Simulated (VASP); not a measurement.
# Ti20Si in VASP: single point with PBE+D3(BJ)

Aim: the single point of Ti20Si with PBE+D3(BJ).

Program: VASP 6.6.1. These are calculated values, not measurements. Logs are shortened: lines on timing, memory, paths and dates and some standing lists are left out, and cuts for length are marked.

## 1. The cell of the first run

The cell holds a slab with vacuum, 21 atoms: a = 5.772 Å, b = 5.772 Å, c = 26.514 Å, α = 90.00°, β = 90.00°, γ = 120.00°.

## 2. Single point, PBE+D3(BJ)

The input, INCAR:

```
PREC = Accurate
ENCUT = 450
EDIFF = 1E-6
ISMEAR = 0
SIGMA = 0.1
LREAL = False
LASPH = True
NELM = 300
ALGO = Normal
ISIF = 2
LWAVE = False
LCHARG = False
LDIPOL = True
IDIPOL = 3
DIPOL = 0.5 0.5 0.337
GGA = PE
IVDW = 12
NBANDS = 138
GGA_COMPAT = False
NELMDL = -8
AMIX = 0.1
BMIX = 1E-4
AMIX_MAG = 0.4
BMIX_MAG = 1E-4
KPAR = 4
```

The input, KPOINTS:

```
Automatic mesh
0
Gamma
  6 6 1
```

The input, POSCAR:

```
Ti20Si
1.0
    5.7723543927      0.0000000000      0.0000000000
   -2.8861771964      4.9990055437      0.0000000000
    0.0000000000      0.0000000000     26.5136814217
Ti Si
20 1
Direct
    0.3333333333      0.1666666667      0.1508655074
    0.3333333333      0.6666666667      0.1508655074
    0.8333333333      0.1666666667      0.1508655074
    0.8333333333      0.6666666667      0.1508655074
    0.1666666667      0.3333333333      0.2371222826
    0.1666666667      0.8333333333      0.2371222826
    0.6666666667      0.3333333333      0.2371222826
    0.6666666667      0.8333333333      0.2371222826
    0.3333333333      0.1666666667      0.3246428121
    0.3333333333      0.6666666667      0.3246428121
    0.8333333333      0.1666666667      0.3246428121
    0.8333333333      0.6666666667      0.3246428121
    0.1666666667      0.3333333333      0.4130984835
    0.1666666667      0.8333333333      0.4130984835
    0.6666666667      0.3333333333      0.4130984835
    0.6666666667      0.8333333333      0.4130984835
    0.3333333333      0.1666666667      0.4946005503
    0.3333333333      0.6666666667      0.4946005503
    0.8333333333      0.1666666667      0.4946005503
    0.8333333333      0.6666666667      0.4946005503
    0.5000000000      0.5000000000      0.6002064055
```

Potentials or basis: VASP PAW PBE potentials, release 64 (Ti_sv, Si).

On the command line:

```sh
$ cat potpaw_PBE.64/Ti_sv/POTCAR potpaw_PBE.64/Si/POTCAR > POTCAR
$ mpirun -np 4 vasp_std > vasp.out
```

OUTCAR:

```text
PREC = Accurate
   ENCUT = 450
   EDIFF = 1E-6
   ISMEAR = 0
   LREAL = False
   LASPH = True
   NELM = 300
   ISIF = 2
   GGA = PE
   IVDW = 12
   NELMDL = -8
   AMIX = 0.1
   AMIX_MAG = 0.4
 IVDW          = 12

 ion  position               nearest neighbor table
   1  0.333  0.167  0.151-   5 2.83   7 2.83   6 2.83   4 2.89   4 2.89   3 2.89   3 2.89   2 2.89
                             2 2.89
   2  0.333  0.667  0.151-   6 2.83   8 2.83   5 2.83   3 2.89   3 2.89   4 2.89   4 2.89   1 2.89
                             1 2.89
   3  0.833  0.167  0.151-   7 2.83   5 2.83   8 2.83   2 2.89   2 2.89   1 2.89   1 2.89   4 2.89
                             4 2.89
   4  0.833  0.667  0.151-   8 2.83   6 2.83   7 2.83   1 2.89   1 2.89   2 2.89   2 2.89   3 2.89
                             3 2.89
   5  0.167  0.333  0.237-   1 2.83   3 2.83   2 2.83   9 2.86  11 2.86  10 2.86   8 2.89   8 2.89
                             7 2.89   7 2.89   6 2.89   6 2.89
   6  0.167  0.833  0.237-   2 2.83   4 2.83   1 2.83  10 2.86  12 2.86   9 2.86   7 2.89   7 2.89
                             8 2.89   8 2.89   5 2.89   5 2.89
   7  0.667  0.333  0.237-   3 2.83   1 2.83   4 2.83  11 2.86   9 2.86  12 2.86   6 2.89   6 2.89
                             5 2.89   5 2.89   8 2.89   8 2.89
   8  0.667  0.833  0.237-   4 2.83   2 2.83   3 2.83  12 2.86  10 2.86  11 2.86   5 2.89   5 2.89
                             6 2.89   6 2.89   7 2.89   7 2.89
   9  0.333  0.167  0.325-   5 2.86   7 2.86   6 2.86  13 2.88  15 2.88  14 2.88  12 2.89  12 2.89
[... 8 lines left out ...]
                            15 2.89  15 2.89  14 2.89  14 2.89
  14  0.167  0.833  0.413-  18 2.73  20 2.73  17 2.73  10 2.88  12 2.88   9 2.88  15 2.89  15 2.89
                            16 2.89  16 2.89  13 2.89  13 2.89
  15  0.667  0.333  0.413-  19 2.73  17 2.73  20 2.73  11 2.88   9 2.88  12 2.88  14 2.89  14 2.89
                            13 2.89  13 2.89  16 2.89  16 2.89
  16  0.667  0.833  0.413-  20 2.73  18 2.73  19 2.73  12 2.88  10 2.88  11 2.88  13 2.89  13 2.89
                            14 2.89  14 2.89  15 2.89  15 2.89
  17  0.333  0.167  0.495-  13 2.73  15 2.73  14 2.73  20 2.89  20 2.89  19 2.89  19 2.89  18 2.89
                            18 2.89
  18  0.333  0.667  0.495-  14 2.73  16 2.73  13 2.73  19 2.89  19 2.89  20 2.89  20 2.89  17 2.89
                            17 2.89
  19  0.833  0.167  0.495-  15 2.73  13 2.73  16 2.73  18 2.89  18 2.89  17 2.89  17 2.89  20 2.89
                            20 2.89
  20  0.833  0.667  0.495-  16 2.73  14 2.73  15 2.73  17 2.89  17 2.89  18 2.89  18 2.89  19 2.89
                            19 2.89
  21  0.500  0.500  0.600-

  LATTYP: Found a hexagonal cell.
 ALAT       =     5.7723543927
 C/A-ratio  =     4.5932178827

  Lattice vectors:

 A1 = (   5.7723543927,   0.0000000000,   0.0000000000)
 A2 = (  -2.8861771964,   4.9990055437,   0.0000000000)
 A3 = (   0.0000000000,   0.0000000000,  26.5136814217)

Analysis of symmetry for initial positions (statically):
=====================================================================
 Subroutine PRICEL returns:
 Original cell was already a primitive cell.

 Routine SETGRP: Setting up the symmetry group for a
 hexagonal supercell.

 Subroutine GETGRP returns: Found  6 space group operations
 (whereof  2 operations were pure point group operations)
 out of a pool of 24 trial point group operations.

The static configuration has the point symmetry C_1h.
 The point group associated with its full space group is C_3v.

Analysis of symmetry for dynamics (positions and initial velocities):
=====================================================================
 Subroutine PRICEL returns:
 Original cell was already a primitive cell.

 Routine SETGRP: Setting up the symmetry group for a
 hexagonal supercell.

 Subroutine GETGRP returns: Found  6 space group operations
 (whereof  2 operations were pure point group operations)
 out of a pool of 24 trial point group operations.

The dynamic configuration has the point symmetry C_1h.
 The point group associated with its full space group is C_3v.

 Subroutine INISYM returns: Found  6 space group operations
 (whereof  2 operations are pure point group operations),
 and found     1 'primitive' translations

----------------------------------------------------------------------------------------

                                     Primitive cell

  volume of cell :     765.0796

  direct lattice vectors                    reciprocal lattice vectors
     5.772354393  0.000000000  0.000000000     0.173239537  0.100019893  0.000000000
    -2.886177196  4.999005544  0.000000000     0.000000000  0.200039786  0.000000000
     0.000000000  0.000000000 26.513681422     0.000000000  0.000000000  0.037716377

  length of vectors
     5.772354393  5.772354393 26.513681422     0.200039786  0.200039786  0.037716377

  position of ions in fractional coordinates (direct lattice)
     0.333333333  0.166666667  0.150865507
     0.333333333  0.666666667  0.150865507
     0.833333333  0.166666667  0.150865507
     0.833333333  0.666666667  0.150865507
     0.166666667  0.333333333  0.237122283
     0.166666667  0.833333333  0.237122283
[... 13 lines left out ...]
     0.833333333  0.666666667  0.494600550
     0.500000000  0.500000000  0.600206406

  ion indices of the primitive-cell ions
   primitive index   ion index
                 1           1
                 2           2
                 3           3
                 4           4
                 5           5
                 6           6
[... 13 lines left out ...]
                20          20
                21          21

----------------------------------------------------------------------------------------

 KPOINTS: Automatic mesh

Automatic generation of k-mesh.
 Grid dimensions read from file:
 generate k-points for:    6    6    1

 Generating k-lattice:

  Cartesian coordinates                     Fractional coordinates (reciprocal lattice)
     0.028873256  0.016669982  0.000000000     0.166666667  0.000000000  0.000000000
     0.000000000  0.033339964  0.000000000     0.000000000  0.166666667  0.000000000
     0.000000000  0.000000000  0.037716377     0.000000000  0.000000000  1.000000000

  Length of vectors
     0.033339964  0.033339964  0.037716377

  Shift w.r.t. Gamma in fractional coordinates (k-lattice)
     0.000000000  0.000000000  0.000000000

 Subroutine IBZKPT returns following result:
 ===========================================

 Found      7 irreducible k-points:

 Following reciprocal coordinates:
            Coordinates               Weight
  0.000000  0.000000  0.000000      1.000000
  0.166667  0.000000  0.000000      6.000000
  0.333333  0.000000  0.000000      6.000000
  0.500000  0.000000  0.000000      3.000000
  0.166667  0.166667  0.000000      6.000000
  0.333333  0.166667  0.000000     12.000000
  0.333333  0.333333  0.000000      2.000000
   k-points           NKPTS =      7   k-points in BZ     NKDIM =      7   number of bands    NBANDS=    138
   number of dos      NEDOS =    301   number of ions     NIONS =     21
   total plane-waves  NPLWV = 307200
   dimension x,y,z NGX =    40 NGY =   40 NGZ =  192
   dimension x,y,z NGXF=    80 NGYF=   80 NGZF=  384
   ions per type =              20   1
   NGX,Y,Z   is equivalent  to a cutoff of  11.52, 11.52, 12.04 a.u.
   NGXF,Y,Z  is equivalent  to a cutoff of  23.04, 23.04, 24.08 a.u.
 SYSTEM =  unknown system
   PREC   = accura    normal or accurate (medium, high low for compatibility)
   ISTART =      0    job   : 0-new  1-cont  2-samecut
   ICHARG =      2    charge: 1-file 2-atom 10-const
   ISPIN  =      1    spin polarized calculation?
   LNONCOLLINEAR =      F non collinear calculations
   LSORBIT =      F    spin-orbit coupling
   LASPH  =      T    aspherical Exc in radial PAW
   ENCUT  =  450.0 eV  33.07 Ry    5.75 a.u.   9.98  9.98 45.86*2*pi/ulx,y,z
   NELM   =    300;   NELMIN=  2; NELMDL= -8     # of ELM steps
   EDIFF  = 0.1E-05   stopping-criterion for ELM
   LREAL  =      F    real-space projection
   EDIFFG = 0.1E-04   stopping-criterion for IOM
   NSW    =      0    number of steps for IOM
   IBRION =     -1    ionic relax: 0-MD 1-quasi-New 2-CG
   NFREE  =      0    steps in history (QN), initial steepest desc. (CG)
   ISIF   =      2    stress and relaxation
   ISYM   =      2    0-nonsym 1-usesym 2-fastsym
   POTIM  = 0.5000    time-step for ionic-motion
   TEBEG  =    0.0;   TEEND  =   0.0 temperature during run
   PSTRESS=    0.0 pullay stress
   NELECT =     244.0000    total number of electrons
   NUPDOWN=      -1.0000    fix difference up-down
   EMIN   =  10.00;   EMAX   =-10.00  energy-range for DOS
   EFERMI =   0.00;   METHOD = LEGACY
   ISMEAR =     0;   SIGMA  =   0.10  broadening in eV -4-tet -1-fermi 0-gaus
   EFERMI_NEDOS =   21; number of points for ismear=-14 and -15
   IALGO  =     38    algorithm
   IMIX   =      4    mixing-type and parameters
     AMIX     =   0.10;   BMIX     =  0.00
     AMIX_MAG =   0.40;   BMIX_MAG =  0.00
  volume/ion in A,a.u.               =      36.43       245.86
  Fermi-wavevector in a.u.,A,eV,Ry     =   1.118500  2.113658 17.021456  1.251042
  Thomas-Fermi vector in A             =   2.255131
   LORBIT       =      0    0 simple, 1 ext, 2 COOP (PROOUT), +10 PAW based schemes
   GGA     = PE    functional components
   LHFCALC =     F    Hartree Fock is set to
   AEXX    =    0.0000 exact exchange contribution
   IVDW    =    12    specifies the selected vdW correction
   LEPSILON=     F    determine dielectric tensor
   LRPA    =     F    only Hartree local field effects (RPA)
 non-spin polarized calculation
 Gauss-broadening in eV      SIGMA  =   0.10
  energy-cutoff  :      450.00
  volume of cell :      765.08
 maximum number of plane-waves:     16668
 NGX is ok and might be reduce to    40

 dipolmoment           0.000000      0.000000     -0.007866 electrons x Angstroem

 number of electron     244.0000047 magnetization

 dipolmoment           0.000000      0.000000      0.030270 electrons x Angstroem

 Free energy of the ion-electron system (eV)
  ---------------------------------------------------
  ext. energy  EPLUGINS =         0.00000000
  ---------------------------------------------------
  free energy    TOTEN  =      -153.26480826 eV

  energy without entropy =     -153.09692099  energy(sigma->0) =     -153.18086463

 E-fermi :   1.5981     XC(G=0):  -6.2528

 val. band max:        1.5909155911   @ k =   0.3333   0.0000   0.0000
 cond. band min:       1.6132844450   @ k =   0.5000   0.0000   0.0000
 fundamental gap:      0.0223688538
 Fermi energy:         1.5980567014

 k-point     1 :       0.0000    0.0000    0.0000
  band No.  band energies     occupation
      1     -55.2948      2.00000
      2     -55.2783      2.00000
      3     -55.2000      2.00000
      4     -55.1851      2.00000
      5     -55.1851      2.00000
      6     -55.1835      2.00000
[... 948 lines left out ...]
    133       1.8941      0.00003
    134       1.9556      0.00000
 [bands above 134 left out]

------------------------ aborting loop because EDIFF is reached ----------------------------------------

 vacuum level on the upper side and lower side of the slab       (xc-potential included)         0.016        -0.153

 Edisp (eV)  -10.40485

 E8    (eV) :    -5.0491

  FORCE on cell =-STRESS in cart. coord.  units (eV):
  Direction    XX          YY          ZZ          XY          YZ          ZX
  --------------------------------------------------------------------------------------
  -------------------------------------------------------------------------------------
  Total      -6.59338    -6.59338   -11.27315     0.00000    -0.00000     0.00000
  in kB     -13.80740   -13.80740   -23.60746     0.00000    -0.00000     0.00000
  external pressure =      -17.07 kB  Pullay stress =        0.00 kB

 VOLUME and BASIS-vectors are now :
 -----------------------------------------------------------------------------
  energy-cutoff  :      450.00
  volume of cell :      765.08
      direct lattice vectors                 reciprocal lattice vectors
     5.772354393  0.000000000  0.000000000     0.173239537  0.100019893  0.000000000
    -2.886177196  4.999005544  0.000000000     0.000000000  0.200039786  0.000000000
     0.000000000  0.000000000 26.513681422     0.000000000  0.000000000  0.037716377

 POSITION                                       TOTAL-FORCE (eV/Angst)
 -----------------------------------------------------------------------------------
      1.44309      0.83317      4.00000         0.000000     -0.004975      0.481105
     -0.00000      3.33267      4.00000        -0.004308      0.002487      0.481105
      4.32927      0.83317      4.00000        -0.000000      0.000000      0.476106
      2.88618      3.33267      4.00000         0.004308      0.002487      0.481105
      0.00000      1.66634      6.28698         0.007258      0.004191     -0.478624
     -1.44309      4.16584      6.28698        -0.000000      0.000000     -0.456826
[... 13 lines left out ...]
      2.88618      3.33267     13.11368        -0.434251     -0.250715      0.822679
      1.44309      2.49950     15.91368        -0.000000      0.000000     -2.492606
 -----------------------------------------------------------------------------------
    total drift:                                0.000006     -0.000002      0.002589

  FREE ENERGIE OF THE ION-ELECTRON SYSTEM (eV)
  ---------------------------------------------------
  free  energy   TOTEN  =      -163.6696604389 eV

  energy  without entropy=     -163.5017731662  energy(sigma->0) =     -163.58571680

 vacuum level on the upper side and lower side of the slab         6.282         6.107
```

Wall time 24 min (4 MPI ranks of Intel Xeon Platinum 8259CL at 2.50GHz (Skylake/Cascade Lake), shared host); peak memory 0.88 GiB.

Results:

* Free energy: -163.6697 eV
* Largest force: 2.493 eV/Å
* Band gap on the k mesh: zero (bands 122 and 123 overlap by 0.78 eV)
* Dispersion energy per atom: -0.495 eV

Forces on the atoms (eV/Å):
```
Ti   0.000 -0.005  0.481
Ti  -0.004  0.002  0.481
Ti   0.000  0.000  0.476
Ti   0.004  0.002  0.481
Ti   0.007  0.004 -0.479
Ti   0.000  0.000 -0.457
Ti  -0.007  0.004 -0.479
Ti   0.000 -0.008 -0.479
Ti   0.000  0.016  0.046
Ti   0.014 -0.008  0.046
Ti   0.000  0.000  0.029
Ti  -0.014 -0.008  0.046
Ti  -0.043 -0.025 -0.198
Ti   0.000  0.000 -0.318
Ti   0.043 -0.025 -0.198
Ti   0.000  0.050 -0.198
Ti   0.000  0.501  0.823
Ti   0.434 -0.251  0.823
Ti   0.000  0.000  0.744
Ti  -0.434 -0.251  0.823
Si   0.000  0.000 -2.493
```

Levels at points of the mesh, in eV from the Fermi level:
| k point | band 119 | band 120 | band 121 | band 122 | band 123 | band 124 | band 125 | band 126 |
| --- | --- | --- | --- | --- | --- | --- | --- | --- |
| (0.00, 0.00, 0.00) | 0.26 | 0.37 | 0.37 | 0.41 | 0.44 | 0.54 | 0.54 | 0.65 |
| (0.50, 0.00, 0.00) | -0.40 | -0.33 | -0.33 | -0.31 | -0.19 | -0.07 | -0.06 | 0.02 |

The gap in the log of VASP goes by the Fermi energy; the results here count the filled bands.